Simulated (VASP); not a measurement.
# Rb (P2_1/m) in VASP: a series of runs

Rb is run at these levels: PBEsol; tasks: single point.

Program: VASP 6.6.1. These are calculated values, not measurements. Logs are shortened: lines on timing, memory, paths and dates and some standing lists are left out, and cuts for length are marked.

## (1) The cell of the first run

Symmetry: P2_1/m, No. 11, monoclinic system. Conventional cell: a = 5.016 Å, b = 16.884 Å, c = 5.089 Å, α = 90.00°, β = 118.56°, γ = 90.00°.

## (2) Single point, PBEsol

The input, INCAR:

```
PREC = Accurate ; ENCUT = 520
EDIFF = 1E-6 ; ISMEAR = -1
SIGMA = 0.05 ; LREAL = F
LASPH = T ; NELM = 60
ALGO = Normal ; ISIF = 2
LWAVE = F ; LCHARG = F
GGA = PS ; NBANDS = 26
```

The input, KPOINTS:

```
Automatic mesh
0
Gamma
  8 8 2
```

The input, POSCAR:

```
Rb
1.0
    5.0887800000     -0.0848130000      0.0000000000
   -2.6178402167      4.4494195000      0.0000000000
    0.0000000000      0.0000000000     16.8837260000
Rb
4
Direct
    0.0000000000      0.0000000000      0.0000000000
    0.3333333333      0.6666666667      0.7500000000
    0.0000000000      0.0000000000      0.5000000000
    0.6666666667      0.3333333333      0.2500000000
```

Potentials or basis: VASP PAW PBE potentials, release 64 (Rb_sv).

The run is started by

```sh
> cat potpaw_PBE.64/Rb_sv/POTCAR > POTCAR
> mpirun -np 1 vasp_std > vasp.out
```

OUTCAR:

```text
PREC = Accurate
   ENCUT = 520
   EDIFF = 1E-6
   ISMEAR = -1
   LREAL = F
   LASPH = T
   NELM = 60
   ISIF = 2
   GGA = PS

 ion  position               nearest neighbor table
   1  0.000  0.000  0.000-   4 5.12   2 5.12   4 5.14   2 5.14   2 5.17   4 5.17
   2  0.333  0.667  0.750-   1 5.12   3 5.12   1 5.14   3 5.14   1 5.17   3 5.17
   3  0.000  0.000  0.500-   4 5.12   2 5.12   4 5.14   2 5.14   2 5.17   4 5.17
   4  0.667  0.333  0.250-   1 5.12   3 5.12   1 5.14   3 5.14   1 5.17   3 5.17

  LATTYP: Found a simple monoclinic cell.
 ALAT       =     5.0155092775
 B/A-ratio  =     3.3663034133
 C/A-ratio  =     1.0147497381
 COS(beta)  =    -0.4780897005

  Lattice vectors:

 A1 = (   2.4709397833,   4.3646065000,   0.0000000000)
 A2 = (   0.0000000000,   0.0000000000, -16.8837260000)
 A3 = (  -5.0887800000,   0.0848130000,   0.0000000000)

Analysis of symmetry for initial positions (statically):
=====================================================================
 Subroutine PRICEL returns:
 Original cell was already a primitive cell.

 Routine SETGRP: Setting up the symmetry group for a
 simple monoclinic supercell.

 Subroutine GETGRP returns: Found  4 space group operations
 (whereof  2 operations were pure point group operations)
 out of a pool of  4 trial point group operations.

The static configuration has the point symmetry S_2 .
 The point group associated with its full space group is C_2h.

Analysis of symmetry for dynamics (positions and initial velocities):
=====================================================================
 Subroutine PRICEL returns:
 Original cell was already a primitive cell.

 Routine SETGRP: Setting up the symmetry group for a
 simple monoclinic supercell.

 Subroutine GETGRP returns: Found  4 space group operations
 (whereof  2 operations were pure point group operations)
 out of a pool of  4 trial point group operations.

The dynamic configuration has the point symmetry S_2 .
 The point group associated with its full space group is C_2h.

 Subroutine INISYM returns: Found  4 space group operations
 (whereof  2 operations are pure point group operations),
 and found     1 'primitive' translations

----------------------------------------------------------------------------------------

                                     Primitive cell

  volume of cell :     378.5347

  direct lattice vectors                    reciprocal lattice vectors
     5.088780000 -0.084813000  0.000000000     0.198456807  0.116763144  0.000000000
    -2.617840217  4.449419500  0.000000000     0.003782902  0.226974110  0.000000000
     0.000000000  0.000000000 16.883726000     0.000000000  0.000000000  0.059228632

  length of vectors
     5.089486726  5.162404603 16.883726000     0.230257978  0.227005632  0.059228632

  position of ions in fractional coordinates (direct lattice)
     0.000000000  0.000000000  0.000000000
     0.333333333  0.666666667  0.750000000
     0.000000000  0.000000000  0.500000000
     0.666666667  0.333333333  0.250000000

  ion indices of the primitive-cell ions
   primitive index   ion index
                 1           1
                 2           2
                 3           3
                 4           4

----------------------------------------------------------------------------------------

 KPOINTS: Automatic mesh

Automatic generation of k-mesh.
 Grid dimensions read from file:
 generate k-points for:    8    8    2

 Generating k-lattice:

  Cartesian coordinates                     Fractional coordinates (reciprocal lattice)
     0.024807101  0.014595393  0.000000000     0.125000000  0.000000000  0.000000000
     0.000472863  0.028371764  0.000000000     0.000000000  0.125000000  0.000000000
     0.000000000  0.000000000  0.029614316     0.000000000  0.000000000  0.500000000

  Length of vectors
     0.028782247  0.028375704  0.029614316

  Shift w.r.t. Gamma in fractional coordinates (k-lattice)
     0.000000000  0.000000000  0.000000000

 Subroutine IBZKPT returns following result:
 ===========================================

 Found     68 irreducible k-points:

 Following reciprocal coordinates:
            Coordinates               Weight
  0.000000  0.000000  0.000000      1.000000
  0.125000 -0.000000  0.000000      2.000000
  0.250000 -0.000000  0.000000      2.000000
  0.375000 -0.000000  0.000000      2.000000
  0.500000 -0.000000  0.000000      1.000000
  0.000000  0.125000  0.000000      2.000000
[... 16 lines left out ...]
  0.125000  0.375000  0.000000      2.000000
  0.250000  0.375000  0.000000      2.000000
 [... further k-points ...]
   k-points           NKPTS =     68   k-points in BZ     NKDIM =     68   number of bands    NBANDS=     26
   number of dos      NEDOS =    301   number of ions     NIONS =      4
   total plane-waves  NPLWV = 201600
   dimension x,y,z NGX =    40 NGY =   40 NGZ =  126
   dimension x,y,z NGXF=    80 NGYF=   80 NGZF=  252
   ions per type =               4
   NGX,Y,Z   is equivalent  to a cutoff of  13.07, 12.88, 12.41 a.u.
   NGXF,Y,Z  is equivalent  to a cutoff of  26.13, 25.76, 24.81 a.u.
 SYSTEM =  unknown system
   PREC   = accura    normal or accurate (medium, high low for compatibility)
   ISTART =      0    job   : 0-new  1-cont  2-samecut
   ICHARG =      2    charge: 1-file 2-atom 10-const
   ISPIN  =      1    spin polarized calculation?
   LNONCOLLINEAR =      F non collinear calculations
   LSORBIT =      F    spin-orbit coupling
   LASPH  =      T    aspherical Exc in radial PAW
   ENCUT  =  520.0 eV  38.22 Ry    6.18 a.u.   9.46  9.60 31.39*2*pi/ulx,y,z
   NELM   =     60;   NELMIN=  2; NELMDL= -5     # of ELM steps
   EDIFF  = 0.1E-05   stopping-criterion for ELM
   LREAL  =      F    real-space projection
   EDIFFG = 0.1E-04   stopping-criterion for IOM
   NSW    =      0    number of steps for IOM
   IBRION =     -1    ionic relax: 0-MD 1-quasi-New 2-CG
   NFREE  =      0    steps in history (QN), initial steepest desc. (CG)
   ISIF   =      2    stress and relaxation
   ISYM   =      2    0-nonsym 1-usesym 2-fastsym
   POTIM  = 0.5000    time-step for ionic-motion
   TEBEG  =    0.0;   TEEND  =   0.0 temperature during run
   PSTRESS=    0.0 pullay stress
   NELECT =      36.0000    total number of electrons
   NUPDOWN=      -1.0000    fix difference up-down
   EMIN   =  10.00;   EMAX   =-10.00  energy-range for DOS
   EFERMI =   0.00;   METHOD = LEGACY
   ISMEAR =    -1;   SIGMA  =   0.05  broadening in eV -4-tet -1-fermi 0-gaus
   EFERMI_NEDOS =   21; number of points for ismear=-14 and -15
   IALGO  =     38    algorithm
   IMIX   =      4    mixing-type and parameters
     AMIX     =   0.40;   BMIX     =  1.00
     AMIX_MAG =   1.60;   BMIX_MAG =  1.00
  volume/ion in A,a.u.               =      94.63       638.62
  Fermi-wavevector in a.u.,A,eV,Ry     =   0.747264  1.412123  7.597531  0.558403
  Thomas-Fermi vector in A             =   1.843278
   LORBIT       =      0    0 simple, 1 ext, 2 COOP (PROOUT), +10 PAW based schemes
   GGA     = PS    functional components
   LHFCALC =     F    Hartree Fock is set to
   AEXX    =    0.0000 exact exchange contribution
   IVDW    =     0    specifies the selected vdW correction
   LEPSILON=     F    determine dielectric tensor
   LRPA    =     F    only Hartree local field effects (RPA)
 non-spin polarized calculation
  energy-cutoff  :      520.00
  volume of cell :      378.53
 maximum number of plane-waves:     10249
 NGX is ok and might be reduce to    40

 number of electron      36.0000000 magnetization

 Free energy of the ion-electron system (eV)
  ---------------------------------------------------
  ext. energy  EPLUGINS =         0.00000000
  ---------------------------------------------------
  free energy    TOTEN  =        -4.09228864 eV

  energy without entropy =       -4.05957710  energy(sigma->0) =       -4.07593287

 E-fermi :  -0.1780     XC(G=0):  -5.4239

 val. band max:       -0.1836205786   @ k =   0.2500  -0.0000   0.5000
 cond. band min:      -0.1577899518   @ k =   0.1250   0.3750   0.5000
 fundamental gap:      0.0258306268
 Fermi energy:        -0.1780275001

 k-point     1 :       0.0000    0.0000    0.0000
  band No.  band energies     occupation
      1     -29.0123      2.00000
      2     -29.0112      2.00000
      3     -29.0105      2.00000
      4     -29.0094      2.00000
      5     -13.1434      2.00000
      6     -13.1047      2.00000
[... 18 lines left out ...]
     25       3.2585      0.00000
     26       3.3377      0.00000

 k-point     2 :       0.1250   -0.0000    0.0000
  band No.  band energies     occupation
      1     -29.0118      2.00000
      2     -29.0108      2.00000
      3     -29.0101      2.00000
      4     -29.0091      2.00000
      5     -13.1391      2.00000
      6     -13.1058      2.00000
[... 18 lines left out ...]
     25       3.0033      0.00000
     26       3.0104      0.00000

 k-point     3 :       0.2500   -0.0000    0.0000
  band No.  band energies     occupation
      1     -29.0107      2.00000
      2     -29.0099      2.00000
      3     -29.0093      2.00000
      4     -29.0085      2.00000
      5     -13.1282      2.00000
      6     -13.1173      2.00000
[... 18 lines left out ...]
     25       2.2810      0.00000
     26       2.3165      0.00000

 k-point     4 :       0.3750   -0.0000    0.0000
  band No.  band energies     occupation
      1     -29.0094      2.00000
      2     -29.0090      2.00000
      3     -29.0084      2.00000
      4     -29.0080      2.00000
      5     -13.1394      2.00000
      6     -13.1374      2.00000
[... 18 lines left out ...]
     25       2.0113      0.00000
     26       2.0774      0.00000
[... 496 lines left out ...]
      1     -29.0096      2.00000
      2     -29.0092      2.00000
      3     -29.0086      2.00000
      4     -29.0081      2.00000
      5     -13.1376      2.00000
      6     -13.1365      2.00000
[... 18 lines left out ...]
     25       2.0242      0.00000
     26       2.0459      0.00000

 k-point    23 :       0.1250    0.3750    0.0000
  band No.  band energies     occupation
      1     -29.0091      2.00000
      2     -29.0088      2.00000
      3     -29.0082      2.00000
      4     -29.0079      2.00000
      5     -13.1428      2.00000
      6     -13.1409      2.00000
[... 18 lines left out ...]
     25       1.8529      0.00000
     26       1.8692      0.00000

 k-point    24 :       0.2500    0.3750    0.0000
  band No.  band energies     occupation
      1     -29.0087      2.00000
      2     -29.0086      2.00000
      3     -29.0080      2.00000
      4     -29.0079      2.00000
      5     -13.1349      2.00000
      6     -13.1323      2.00000
[... 18 lines left out ...]
     25       1.5108      0.00000
     26       1.6254      0.00000

 [... further k-points ...]
[... 5 lines left out ...]
  --------------------------------------------------------------------------------------
  -------------------------------------------------------------------------------------
  Total       -0.4533997     -0.4472014     -0.6171724      0.0755989      0.0000000      0.0000000
  in kB       -1.9190493     -1.8928146     -2.6122302      0.3199784      0.0000000      0.0000000
  external PRESSURE =      -2.1413647 kB  Pullay stress =       0.0000000 kB

 VOLUME and BASIS-vectors are now :
 -----------------------------------------------------------------------------
  energy-cutoff  :      520.00
  volume of cell :      378.53
      direct lattice vectors                 reciprocal lattice vectors
     5.088780000 -0.084813000  0.000000000     0.198456807  0.116763144  0.000000000
    -2.617840217  4.449419500  0.000000000     0.003782902  0.226974110  0.000000000
     0.000000000  0.000000000 16.883726000     0.000000000  0.000000000  0.059228632

 POSITION                                       TOTAL-FORCE (eV/Angst)
 -----------------------------------------------------------------------------------
      0.00000      0.00000      0.00000         0.000000     -0.000000      0.000000
     -0.04897      2.93801     12.66279        -0.005523     -0.000059     -0.000000
      0.00000      0.00000      8.44186         0.000000     -0.000000      0.000000
      2.51991      1.42660      4.22093         0.005523      0.000059      0.000000
 -----------------------------------------------------------------------------------
    total drift:                                0.000000      0.000000      0.000000

  FREE ENERGIE OF THE ION-ELECTRON SYSTEM (eV)
  ---------------------------------------------------
  free  energy   TOTEN  =        -4.0922886412 eV

  energy  without entropy=       -4.0595770961  energy(sigma->0) =       -4.07593287
```

It took 14 min on 1 thread of AMD EPYC (Zen 3), shared host; peak memory 0.75 GiB.

What came out:

```
Free energy            : -4.0923 eV
Pressure               : -0.2 GPa
Largest force          : 0.006 eV/Å
Band gap on the k mesh : zero (bands 18 and 19 overlap by 1.91 eV)
```

Forces on the atoms (eV/Å):
```
Rb   0.000  0.000  0.000
Rb  -0.006  0.000  0.000
Rb   0.000  0.000  0.000
Rb   0.006  0.000  0.000
```

Caveat: the PAW data sets were made with another functional, which shifts forces and pressure a little.

## (3) Single point, PBEsol

The input, INCAR:

```
SYSTEM = Rb
PREC     = Accurate       ! precision mode
ENCUT    = 520            ! plane-wave cutoff, eV
EDIFF    = 1E-6           ! SCF threshold, eV
ISMEAR   = -1             ! smearing method
SIGMA    = 0.05           ! smearing width, eV
LREAL    = .False.        ! projectors in reciprocal space
LASPH    = .True.         ! aspherical terms in the spheres
NELM     = 100            ! most SCF steps
ALGO     = Normal         ! electronic algorithm
ISIF     = 2              ! what is computed and relaxed
LWAVE    = .False.        ! write WAVECAR
LCHARG   = .False.        ! write CHGCAR
GGA      = PS             ! functional
NBANDS   = 26             ! bands
```

The input, KPOINTS:

```
Automatic mesh
0
Gamma
  8 8 2
  0 0 0
```

POSCAR: that of step 2 with these lines changed.

```diff
@@ -2,4 +2,4 @@
 1.0
-    5.0887800000     -0.0848130000      0.0000000000
-   -2.6178402167      4.4494195000      0.0000000000
+    5.0887800000      0.0848130000      0.0000000000
+   -2.4709397833      4.3646065000      0.0000000000
     0.0000000000      0.0000000000     16.8837260000
```

Potentials or basis: VASP PAW PBE potentials, release 64 (Rb_sv).

The run is started by

```sh
> cat potpaw_PBE.64/Rb_sv/POTCAR > POTCAR
> mpirun -np 1 vasp_std > vasp.out
```

It took 8.3 min on 1 thread of Intel Xeon (Emerald Rapids), shared host; peak memory 0.78 GiB.

The run converged. Its results:

```
Free energy            : -4.0923 eV
Pressure               : -0.2 GPa
Largest force          : 0.006 eV/Å
Band gap on the k mesh : zero (bands 18 and 19 overlap by 1.91 eV)
```

Forces in eV/Å, atoms in the order of the input:
```
Rb   0.000  0.000  0.000
Rb   0.006  0.000  0.000
Rb   0.000  0.000  0.000
Rb  -0.006  0.000  0.000
```

Levels at points of the mesh, in eV from the Fermi level:
```tsv
k point	band 15	band 16	band 17	band 18	band 19	band 20	band 21	band 22
(0.00, 0.00, 0.00)	-12.89	-12.88	-1.88	-1.25	-1.25	0.14	0.63	2.27
(0.50, 0.00, 0.00)	-12.90	-12.89	0.07	0.22	0.42	0.49	0.83	0.85
(0.00, 0.50, 0.00)	-12.90	-12.90	0.13	0.27	0.47	0.54	0.88	0.91
(0.50, 0.50, 0.00)	-12.90	-12.90	0.18	0.33	0.51	0.58	0.93	0.96
(0.00, 0.00, 0.50)	-12.89	-12.89	-1.72	-1.72	-0.54	-0.54	1.36	1.36
(0.50, 0.00, 0.50)	-12.90	-12.90	0.16	0.16	0.38	0.38	1.02	1.02
(0.00, 0.50, 0.50)	-12.90	-12.90	0.21	0.21	0.43	0.43	1.06	1.06
(0.50, 0.50, 0.50)	-12.90	-12.90	0.26	0.26	0.48	0.48	1.09	1.09
```

Caveat: the PAW data sets were made with another functional, which shifts forces and pressure a little.

(Continued in part 2 of 2.)

The gap in the log of VASP goes by the Fermi energy; the results here count the filled bands.